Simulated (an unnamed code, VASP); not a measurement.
SnSe2: VASP beside the unnamed code

Contents of INCAR:

```
PREC = Accurate
ENCUT = 520
EDIFF = 1E-7
ISMEAR = -1
SIGMA = 0.02
LREAL = False
LASPH = True
NELM = 80
ALGO = Normal
ISIF = 2
LWAVE = False
LCHARG = True
LDIPOL = True
IDIPOL = 3
DIPOL = 0.5 0.5 0.299
GGA = PE
LELF = True
LVHAR = True
LVACPOTAV = True
NBANDS = 20
```

File KPOINTS:

```
regular mesh
0
Gamma
  12 12 1
```

Contents of POSCAR:

```
SnSe2
1.0
    3.7201375206      0.0000000000      0.0000000000
   -1.8600687603      3.2217335984      0.0000000000
    0.0000000000      0.0000000000     30.0650267632
Sn Se
1 2
Direct
    0.0000000000      0.0000000000      0.2993511388
    0.3333333333      0.6666666667      0.3528865582
    0.6666666667      0.3333333333      0.2458157194
```

Input for the unnamed code:

```yaml
crystal:
  lattice:
    - [3.7201375206, 0.0, 0.0]
    - [-1.8600687603, 3.2217335984, 0.0]
    - [0.0, 0.0, 30.0650267632]
  atoms:
    - { symbol: Sn, position: [0.0, 0.0, 0.2993511388] }
    - { symbol: Se, position: [0.3333333333, 0.6666666667, 0.3528865582] }
    - { symbol: Se, position: [0.6666666667, 0.3333333333, 0.2458157194] }
  periodic: [true, true, false]
kpoints:
  mp_grid: { grid: [12, 12, 1] }
  band_path:
    path:
      - [0.0, 0.0, 0.0]
      - [0.5, 0.0, 0.0]
      - [0.3333333333, 0.3333333333, 0.0]
      - [0.0, 0.104167, 0.0]
      - [0.0, 0.5, 0.0]
    npoints: 1
hamiltonian:
  xc: pbe
scf:
  occupations: { method: fermi_dirac, width: 0.02 }
  n_extra_bands: 4
output:
  forces: true
  stress: true
  eigenvalues: true
  write_density: true
  write_potential: true
  elf: true
  volumetric_format: npy
```

Change from the starting cell: hydrostatic strain -3.0%.

Alike in both runs: task single point; functional PBE; k mesh 12 × 12 × 1; occupations fermi-dirac, width 0.02 eV; no spin polarisation.

```csv
,VASP,unnamed code
version,VASP 6.6.1,unnamed code
potentials or method,"VASP PAW PBE potentials, release 64 (Sn_d, Se)","plane waves, PAW"
plane-wave cutoff (eV),520,420
valence electrons in the cell,26,46
```

The unnamed code gave:

```
rms of the force components (eV/Å) : 0.163
```

Estimate VASP's values.

rms of the force components (eV/Å): 0.171.

Atom by atom the forces differ by 0.008 eV/Å (rms over components). VASP's potentials hold 26 valence electrons a cell and the unnamed code's 46, so a difference there can come from the potentials and not from the codes. The unnamed code's warnings: xc potential rough in thin density.

Time and hardware:

|  | VASP | unnamed code |
| --- | --- | --- |
| wall time | not given | 5.6 s |
| run on | 1 core | 2 threads |
| processor | Intel Xeon Platinum 8259CL (Skylake/Cascade Lake) | AMD EPYC 7R13 (Zen 3) |
| launch command | `mpirun -np 1 vasp_std > vasp.out` | `dft run input.yaml --threads 2 --pin off --max-ram 20275MiB --backend cpu --events-out ev --progress --plain --runs-dir out` |

Each time is that of a single run on a shared host, so it is rough. A run may also have computed things that aren't shown. The unnamed code was a development build. These times show the scale of the cost.
